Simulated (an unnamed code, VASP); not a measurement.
**Two plane-wave programs on Hf**

The input INCAR:

```
  PREC = Accurate
  ENCUT = 520
  EDIFF = 1E-6
  ISMEAR = -1
  SIGMA = 0.1
  LREAL = False
  LASPH = True
  NELM = 60
  ALGO = Normal
  ISIF = 2
  LWAVE = False
  LCHARG = True
  GGA = PE
  LELF = True
  LVHAR = True
  NBANDS = 17
```

The input KPOINTS:

```
Automatic mesh
0
Gamma
  19 19 10
```

File POSCAR:

```
Hf
1.0
    3.1611965116      0.0000000000      0.0000000000
   -1.5805982558      2.7376764854      0.0000000000
    0.0000000000      0.0000000000      5.0052480305
Hf
2
Direct
    0.3333333333      0.6666666667      0.2500000000
    0.6666666667      0.3333333333      0.7500000000
```

Input for the unnamed code:

```yaml
crystal:
  lattice:
    - [3.1611965116, 0.0, 0.0]
    - [-1.5805982558, 2.7376764854, 0.0]
    - [0.0, 0.0, 5.0052480305]
  atoms:
    - { symbol: Hf, position: [0.3333333333, 0.6666666667, 0.25] }
    - { symbol: Hf, position: [0.6666666667, 0.3333333333, 0.75] }
hamiltonian:
  xc: pbe
  pseudopotentials:
    kind: paw
    paw:
      Hf: "pseudopotentials/Hf.paw"
basis:
  ecutwfc: 420
  fft_grid_basis: typed
kpoints:
  mp_grid: { grid: [19, 19, 10], shift: [0, 0, 0] }
magnetization:
  spin_polarized: false
scf:
  occupations: { method: fermi_dirac, width: 0.1 }
output:
  stress: true
```

Alike in both runs: task single point; functional PBE; k mesh 19 × 19 × 10; occupations fermi-dirac, width 0.1 eV; no spin polarisation.

```csv
,VASP,unnamed code
version,VASP 6.6.1,unnamed code
potentials or method,"VASP PAW PBE potentials, release 64 (Hf_pv)","plane waves (420 eV) with PAW, scalar-relativistic"
plane-wave cutoff (eV),520,420
valence electrons in the cell,20,52
```

|  | VASP | unnamed code | unnamed code less VASP |
| --- | --- | --- | --- |
| pressure (GPa) | 4.2 | 4.6 | +0.44 |
| traceless stress, the component that is largest in VASP (GPa) | 0.04 | 0.12 | +0.075 |

VASP's potentials hold 20 valence electrons a cell and the unnamed code's 52, so a difference there can come from the potentials and not from the codes.

Neither program's run includes spin-orbit coupling.
